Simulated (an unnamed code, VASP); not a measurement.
Bi2Au in VASP and in the unnamed code

Contents of POSCAR:

```
Bi2Au
1.0
   -0.0126965800     -0.0398376000      5.7595181000
    3.7758027600     -3.7774805500      2.8973353400
    3.7506748900      3.7396561000     -2.9137789300
Au Bi
2 4
Direct
    0.2351630000      0.0424270000      0.0027410000
    0.8054150000      0.9905600000      0.0442100000
    0.6342580000      0.5089440000      0.8193010000
    0.1831360000      0.1656860000      0.4989170000
    0.3418360000      0.5101740000      0.2116890000
    0.8121590000      0.8219390000      0.5030110000
```

INCAR.step1

```
PREC = Accurate ; ENCUT = 520
EDIFF = 1E-5 ; ISMEAR = -1
SIGMA = 0.1 ; LREAL = F
LASPH = T ; NELM = 100
ALGO = Normal ; ISIF = 2
LWAVE = T ; LCHARG = F
NBANDS = 50 ; GGA = PE
LUSENCCL = F
```

INCAR.step2

```
PREC = Accurate ; ENCUT = 520
EDIFF = 1E-6 ; ISMEAR = -1
SIGMA = 0.1 ; LREAL = F
LASPH = T ; NELM = 100
ALGO = Normal ; ISIF = 2
LWAVE = F ; LCHARG = F
GGA = PE ; LHFCALC = T
HFSCREEN = 0.2079 ; PRECFOCK = Fast
NBANDS = 50 ; ISTART = 1
LUSENCCL = F
```

Contents of KPOINTS:

```
regular mesh
0
Gamma
  3 2 2
```

Input for the unnamed code:

```yaml
crystal:
  lattice:
    - [-0.01269658, -0.0398376, 5.7595181]
    - [3.77580276, -3.77748055, 2.89733534]
    - [3.75067489, 3.7396561, -2.91377893]
  atoms:
    - { symbol: Au, position: [0.235163, 0.042427, 0.002741] }
    - { symbol: Au, position: [0.805415, 0.99056, 0.04421] }
    - { symbol: Bi, position: [0.634258, 0.508944, 0.819301] }
    - { symbol: Bi, position: [0.183136, 0.165686, 0.498917] }
    - { symbol: Bi, position: [0.341836, 0.510174, 0.211689] }
    - { symbol: Bi, position: [0.812159, 0.821939, 0.503011] }
kpoints:
  mp_grid: { grid: [3, 2, 2], shift: [0, 0, 0] }
magnetization:
  spin_polarized: false
scf:
  occupations: { method: fermi_dirac }
hamiltonian:
  pseudopotentials: { kind: paw }
  xc: hse06
basis:
  ecutwfc: 420
  fft_grid_basis: typed
output:
  forces: true
  stress: true
  eigenvalues: true
  bader: true
  populations: true
  elf: true
  write_potential: true
  volumetric_format: npy
  dos:
    e_range: [-12, 8]
    de: 0.05
    projected: { site_lists: { Au: [Au], Bi: [Bi] } }
    method: { smearing: { sigma: 0.1, scheme: gaussian } }
```

Alike in both runs: task single point; functional HSE06; k mesh 3 × 2 × 2; no spin polarisation.

|  | VASP | unnamed code |
| --- | --- | --- |
| version | VASP 6.6.1 | unnamed code |
| potentials or method | VASP PAW PBE potentials, release 64 (Au, Bi_d), cutoff 520 eV | PAW plane waves |
| occupations | fermi-dirac, width 0.1 eV | fermi-dirac |
| valence electrons in the cell | 82 | 98 |

```tsv
	VASP	unnamed code	unnamed code less VASP
pressure (GPa)	-0.9	-0.8	+0.07
traceless stress, the component that is largest in VASP (GPa)	2.06	2.02	-0.037
rms of the force components (eV/Å)	0.327	0.324	-0.0029
```

Atom by atom the forces differ by 0.004 eV/Å (rms over components). VASP's potentials hold 82 valence electrons a cell and the unnamed code's 98, so a difference there can come from the potentials and not from the codes. The unnamed code's warnings: filled band counts differ across k points, stress exchange threshold loose, stress scf threshold loose.

The k mesh is coarse, so the values compare programs but aren't converged. Spin-orbit coupling is off throughout.
